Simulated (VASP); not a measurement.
# Mo4HCS8O in VASP: a series of runs

Mo4HCS8O is run at these levels: PBE+D3(BJ); tasks: single point.

All numbers are computed with VASP 6.6.1; they aren't measurements. Logs are shortened: lines on timing, memory, paths and dates and some standing lists are left out, and cuts for length are marked.

## (1) The cell of the first run

The cell holds a slab with vacuum, 15 atoms: a = 6.360 Å, b = 6.360 Å, c = 15.150 Å, α = 90.00°, β = 90.00°, γ = 120.00°.

## (2) Single point, PBE+D3(BJ), collinear spin, zero start

The input, INCAR:

```
SYSTEM = Mo4HCS8O
PREC = Accurate ; ENCUT = 520
EDIFF = 1E-6 ; ISMEAR = -1
SIGMA = 0.02 ; LREAL = .FALSE.
LASPH = .TRUE. ; NELM = 200
ALGO = Normal ; ISIF = 2
LWAVE = .FALSE. ; LCHARG = .TRUE.
ISPIN = 2 ; MAGMOM = 0 0 0 0 0 0 0 0 0 0 0 0 0 0 0
LORBIT = 11 ; LMAXMIX = 4
GGA = PE ; IVDW = 12
LELF = .TRUE. ; LVHAR = .TRUE.
NBANDS = 74 ; GGA_COMPAT = .FALSE.
NELMDL = -8
```

The input, KPOINTS:

```
Automatic mesh
0
G
  3 3 1
  0 0 0
```

The input, POSCAR:

```
Mo4HCS8O
1.0
    6.3600000000      0.0000000000      0.0000000000
   -3.1800000000      5.5079220000      0.0000000000
    0.0000000000      0.0000000000     15.1500000000
Mo S C H O
4 8 1 1 1
Direct
    0.0261238192      0.0261196509      0.1728784818
    0.0290371169      0.5283578816      0.1720505611
    0.5264289308      0.0260257861      0.1735493069
    0.5301178195      0.5290931861      0.1705537954
    0.3521346314      0.1811941055      0.2772836304
    0.3601223729      0.1930780792      0.0700964356
    0.3605773971      0.6906063666      0.2751064026
    0.3636465861      0.6962315370      0.0690090429
    0.8617719302      0.1955759359      0.2757114191
    0.8597373038      0.1936988214      0.0697277228
    0.8639666809      0.6933522298      0.2759199340
    0.8626423500      0.6960274673      0.0688237624
    1.2451216715      0.0501323367      0.3970244884
    1.0819439261      0.0664642673      0.4100788119
    1.3753254714      0.0307823894      0.4489187459
```

Potentials or basis: VASP PAW PBE potentials, release 64 (Mo_sv, S, C, H, O).

Command:

```sh
$ cat potpaw_PBE.64/Mo_sv/POTCAR potpaw_PBE.64/S/POTCAR potpaw_PBE.64/C/POTCAR potpaw_PBE.64/H/POTCAR potpaw_PBE.64/O/POTCAR > POTCAR
$ mpirun -np 1 vasp_std > vasp.out
```

OUTCAR:

```text
SYSTEM = Mo4HCS8O
   PREC = Accurate
   ENCUT = 520
   EDIFF = 1E-6
   ISMEAR = -1
   LREAL = .FALSE.
   LASPH = .TRUE.
   NELM = 200
   ISIF = 2
   ISPIN = 2
   LORBIT = 11
   GGA = PE
   IVDW = 12
   NELMDL = -8
 IVDW          = 12

 ion  position               nearest neighbor table
   1  0.026  0.026  0.173-   5 2.39  12 2.41  11 2.41   9 2.41   6 2.41  10 2.41   4 3.16   2 3.18
                             3 3.18   3 3.18   2 3.19   4 3.20
   2  0.029  0.528  0.172-   7 2.40  11 2.40  10 2.41   9 2.41  12 2.41   8 2.42   3 3.16   1 3.18
                             4 3.18   4 3.18   1 3.19   3 3.20
   3  0.526  0.026  0.174-   5 2.40   7 2.40   9 2.41   8 2.41   6 2.41  10 2.42   2 3.16   4 3.17
                             1 3.18   1 3.18   4 3.19   2 3.20
   4  0.530  0.529  0.171-  12 2.39   6 2.40   8 2.40   7 2.42  11 2.44   5 2.51   1 3.16   3 3.17
                             2 3.18   2 3.18   3 3.19   1 3.20
   5  0.352  0.181  0.277-  13 1.97   1 2.39   3 2.40   4 2.51
   6  0.360  0.193  0.070-   4 2.40   1 2.41   3 2.41
   7  0.361  0.691  0.275-   2 2.40   3 2.40   4 2.42
   8  0.364  0.696  0.069-   4 2.40   3 2.41   2 2.42
   9  0.862  0.196  0.276-   3 2.41   1 2.41   2 2.41
  10  0.860  0.194  0.070-   2 2.41   1 2.41   3 2.42
  11  0.864  0.693  0.276-   2 2.40   1 2.41   4 2.44
  12  0.863  0.696  0.069-   4 2.39   1 2.41   2 2.41
  13  0.245  0.050  0.397-  14 1.11  15 1.19   5 1.97
  14  0.082  0.066  0.410-  13 1.11
  15  0.375  0.031  0.449-  13 1.19

  LATTYP: Found a hexagonal cell.
 ALAT       =     6.3600000000
 C/A-ratio  =     2.3820754717

  Lattice vectors:

 A1 = (   6.3600000000,   0.0000000000,   0.0000000000)
 A2 = (  -3.1800000000,   5.5079220000,   0.0000000000)
 A3 = (   0.0000000000,   0.0000000000,  15.1500000000)

Analysis of symmetry for initial positions (statically):
=====================================================================
 Subroutine PRICEL returns:
 Original cell was already a primitive cell.

 Routine SETGRP: Setting up the symmetry group for a
 hexagonal supercell.

 Subroutine GETGRP returns: Found  1 space group operations
 (whereof  1 operations were pure point group operations)
 out of a pool of 24 trial point group operations.

The static configuration has the point symmetry C_1 .

Analysis of symmetry for dynamics (positions and initial velocities):
=====================================================================
 Subroutine PRICEL returns:
 Original cell was already a primitive cell.

 Routine SETGRP: Setting up the symmetry group for a
 hexagonal supercell.

 Subroutine GETGRP returns: Found  1 space group operations
 (whereof  1 operations were pure point group operations)
 out of a pool of 24 trial point group operations.

The dynamic configuration has the point symmetry C_1 .

Analysis of structural, dynamic, and magnetic symmetry:
=====================================================================
 Subroutine PRICEL returns:
 Original cell was already a primitive cell.

 Routine SETGRP: Setting up the symmetry group for a
 hexagonal supercell.

 Subroutine GETGRP returns: Found  1 space group operations
 (whereof  1 operations were pure point group operations)
 out of a pool of 24 trial point group operations.

The overall configuration has the point symmetry C_1 .

 Subroutine INISYM returns: Found  1 space group operations
 (whereof  1 operations are pure point group operations),
 and found     1 'primitive' translations

----------------------------------------------------------------------------------------

                                     Primitive cell

  volume of cell :     530.7103

  direct lattice vectors                    reciprocal lattice vectors
     6.360000000  0.000000000  0.000000000     0.157232704  0.090778337  0.000000000
    -3.180000000  5.507922000  0.000000000     0.000000000  0.181556674  0.000000000
     0.000000000  0.000000000 15.150000000     0.000000000  0.000000000  0.066006601

  length of vectors
     6.360000000  6.360000374 15.150000000     0.181556685  0.181556674  0.066006601

  position of ions in fractional coordinates (direct lattice)
     0.026123819  0.026119651  0.172878482
     0.029037117  0.528357882  0.172050561
[... 90 lines left out ...]
   ISYM   =      2    0-nonsym 1-usesym 2-fastsym
   POTIM  = 0.5000    time-step for ionic-motion
   TEBEG  =    0.0;   TEEND  =   0.0 temperature during run
   PSTRESS=    0.0 pullay stress
   NELECT =     115.0000    total number of electrons
   NUPDOWN=      -1.0000    fix difference up-down
   EMIN   =  10.00;   EMAX   =-10.00  energy-range for DOS
   EFERMI =   0.00;   METHOD = LEGACY
   ISMEAR =    -1;   SIGMA  =   0.02  broadening in eV -4-tet -1-fermi 0-gaus
   EFERMI_NEDOS =   21; number of points for ismear=-14 and -15
   IALGO  =     38    algorithm
   IMIX   =      4    mixing-type and parameters
     AMIX     =   0.40;   BMIX     =  1.00
     AMIX_MAG =   1.60;   BMIX_MAG =  1.00
  volume/ion in A,a.u.               =      35.38       238.76
  Fermi-wavevector in a.u.,A,eV,Ry     =   0.983305  1.858177 13.155321  0.966889
  Thomas-Fermi vector in A             =   2.114453
   LORBIT       =     11    0 simple, 1 ext, 2 COOP (PROOUT), +10 PAW based schemes
   GGA     = PE    functional components
   LHFCALC =     F    Hartree Fock is set to
   AEXX    =    0.0000 exact exchange contribution
   IVDW    =    12    specifies the selected vdW correction
   LEPSILON=     F    determine dielectric tensor
   LRPA    =     F    only Hartree local field effects (RPA)
 spin polarized calculation
  energy-cutoff  :      520.00
  volume of cell :      530.71
 maximum number of plane-waves:     14307
   NGX = 23   NGY = 23   NGZ = 57

 number of electron     114.9999996 magnetization       0.0999770

 Free energy of the ion-electron system (eV)
  ---------------------------------------------------
  ext. energy  EPLUGINS =         0.00000000
  ---------------------------------------------------
  free energy    TOTEN  =      -104.49807869 eV

  energy without entropy =     -104.49352755  energy(sigma->0) =     -104.49580312

 E-fermi :   1.0265     XC(G=0):  -5.5411

 val. band max:        0.9519075044   @ k =   0.0000   0.3333   0.0000
 cond. band min:       1.0284284993   @ k =   0.3333   0.0000   0.0000
 fundamental gap:      0.0765209949
 Fermi energy:         1.0265055104

 spin component 1

 k-point     1 :       0.0000    0.0000    0.0000
  band No.  band energies     occupation
      1     -61.2963      1.00000
      2     -61.2684      1.00000
      3     -61.2630      1.00000
      4     -61.1103      1.00000
      5     -35.6314      1.00000
      6     -35.5642      1.00000
[... 349 lines left out ...]
     68       2.3847      0.00000
     69       2.6962      0.00000
 Fermi energy:         1.0265055104

 spin component 2

 k-point     1 :       0.0000    0.0000    0.0000
  band No.  band energies     occupation
      1     -61.2959      1.00000
      2     -61.2694      1.00000
      3     -61.2591      1.00000
      4     -61.0848      1.00000
      5     -35.6304      1.00000
      6     -35.5596      1.00000
[... 349 lines left out ...]
     68       2.3908      0.00000
     69       2.7068      0.00000
 [bands above 69 left out]

------------------------ aborting loop because EDIFF is reached ----------------------------------------

 Edisp (eV)   -4.11350

 E8    (eV) :    -1.7349

  FORCE on cell =-STRESS in cart. coord.  units (eV):
  Direction    XX          YY          ZZ          XY          YZ          ZX
  --------------------------------------------------------------------------------------
  -------------------------------------------------------------------------------------
  Total      -2.74703    -1.90062    -0.04869    -0.19303    -0.02280     0.37671
  in kB      -8.29309    -5.73785    -0.14698    -0.58274    -0.06884     1.13726
  external pressure =       -4.73 kB  Pullay stress =        0.00 kB

 VOLUME and BASIS-vectors are now :
 -----------------------------------------------------------------------------
  energy-cutoff  :      520.00
  volume of cell :      530.71
      direct lattice vectors                 reciprocal lattice vectors
     6.360000000  0.000000000  0.000000000     0.157232704  0.090778337  0.000000000
    -3.180000000  5.507922000  0.000000000     0.000000000  0.181556674  0.000000000
     0.000000000  0.000000000 15.150000000     0.000000000  0.000000000  0.066006601

 POSITION                                       TOTAL-FORCE (eV/Angst)
 -----------------------------------------------------------------------------------
      0.08309      0.14386      2.61911        -0.006910     -0.006758      0.004827
     -1.49550      2.91015      2.60657        -0.001944     -0.004441     -0.001183
      3.26533      0.14335      2.62927         0.011431     -0.010511     -0.012808
      1.68903      2.91420      2.58389        -0.000106      0.007703     -0.012303
      1.66338      0.99800      4.20085        -0.005715      0.003226      0.017600
      1.67639      1.06346      1.06196         0.000667      0.001752      0.010653
      0.09714      3.80381      4.16786         0.000100      0.003796     -0.005518
      0.09878      3.83479      1.04549        -0.001228      0.000237      0.012638
      4.85894      1.07722      4.17703         0.000584      0.000051     -0.012416
      4.85197      1.06688      1.05638        -0.002380      0.000896      0.012209
      3.28997      3.81893      4.18019         0.000433      0.003465     -0.010159
      3.27304      3.83366      1.04268        -0.000027     -0.001363      0.012290
      1.39955      0.27613      6.01492        -0.463907      0.051881     -0.458273
      0.30981      0.36608      6.21269         0.005607      0.007452      0.012607
      2.28918      0.16955      6.80112         0.463395     -0.057386      0.429837
 -----------------------------------------------------------------------------------
    total drift:                                0.000220     -0.000462      0.000221

  FREE ENERGIE OF THE ION-ELECTRON SYSTEM (eV)
  ---------------------------------------------------
  free  energy   TOTEN  =      -108.6115757651 eV

  energy  without entropy=     -108.6070246292  energy(sigma->0) =     -108.60930020

 total charge

# of ion       s       p       d       tot
------------------------------------------
    1        2.287   6.218   3.954  12.460
    2        2.290   6.217   3.935  12.442
    3        2.285   6.215   3.950  12.450
    4        2.281   6.203   3.961  12.445
    5        1.347   2.353   0.000   3.700
    6        1.362   2.339   0.000   3.701
    7        1.364   2.344   0.000   3.708
    8        1.363   2.335   0.000   3.698
    9        1.360   2.346   0.000   3.707
   10        1.363   2.338   0.000   3.701
   11        1.363   2.341   0.000   3.704
   12        1.363   2.338   0.000   3.701
   13        0.899   1.640   0.000   2.539
   14        0.613   0.045   0.000   0.658
   15        1.602   3.519   0.000   5.121
--------------------------------------------------
tot         23.142  48.792  15.800  87.734

 magnetization (x)

# of ion       s       p       d       tot
------------------------------------------
    1        0.000   0.000   0.008   0.008
    2       -0.000  -0.000  -0.003  -0.003
    3       -0.000  -0.000  -0.001  -0.001
    4        0.000   0.001   0.037   0.038
    5        0.001   0.000   0.000   0.001
    6       -0.000  -0.000   0.000  -0.000
    7       -0.000  -0.000   0.000  -0.000
    8        0.000   0.000   0.000   0.000
    9        0.000   0.001   0.000   0.001
   10        0.000   0.001   0.000   0.001
   11        0.000  -0.000   0.000   0.000
   12       -0.000  -0.000   0.000  -0.000
   13        0.002   0.011   0.000   0.013
   14        0.001   0.000   0.000   0.002
   15        0.000   0.013   0.000   0.013
--------------------------------------------------
tot          0.005   0.026   0.041   0.072
```

It took 32 min on 1 thread of Intel Xeon 8259CL, shared host; peak memory 1 GiB.

What came out:

```yaml
Free_energy: -108.6116 eV
Largest_force: 0.654 eV/Å
Net_moment: 0.10 μB per cell
Site_moments: Mo +0.01, -0.00, +0.04 (each value once); S +0.00, -0.00 (each value once); C +0.01; H +0.00; O +0.01 μB
Valence_electrons_inside_the_program's_atomic_spheres: Mo 12.46, 12.44, 12.45 (each value once); S 3.70, 3.71 (each value once); C 2.54; H 0.66; O 5.12
Dispersion_energy_per_atom: -0.274 eV
```

Forces on the atoms (eV/Å):
```
Mo  -0.007 -0.007  0.005
Mo  -0.002 -0.004 -0.001
Mo   0.011 -0.011 -0.013
Mo   0.000  0.008 -0.012
S   -0.006  0.003  0.018
S    0.001  0.002  0.011
S    0.000  0.004 -0.006
S   -0.001  0.000  0.013
S    0.001  0.000 -0.012
S   -0.002  0.001  0.012
S    0.000  0.003 -0.010
S    0.000 -0.001  0.012
C   -0.464  0.052 -0.458
H    0.006  0.007  0.013
O    0.463 -0.057  0.430
```

Levels at points of the mesh, in eV from the Fermi level:
Spin up:
```tsv
k point	band 53	band 54	band 55	band 56	band 57	band 58	band 59	band 60	band 61	band 62
(0.00, 0.00, 0.00)	-2.46	-2.26	-2.13	-2.10	-1.48	0.31	0.76	0.80	0.87	1.14
```
Spin down:
| k point | band 55 | band 56 | band 57 | band 58 | band 59 | band 60 |
| --- | --- | --- | --- | --- | --- | --- |
| (0.00, 0.00, 0.00) | -2.12 | -2.09 | -1.47 | 0.37 | 0.76 | 0.81 |

Caveat: the k points lie up to 0.38 Å⁻¹ apart.

(Continued in part 2 of 2.)
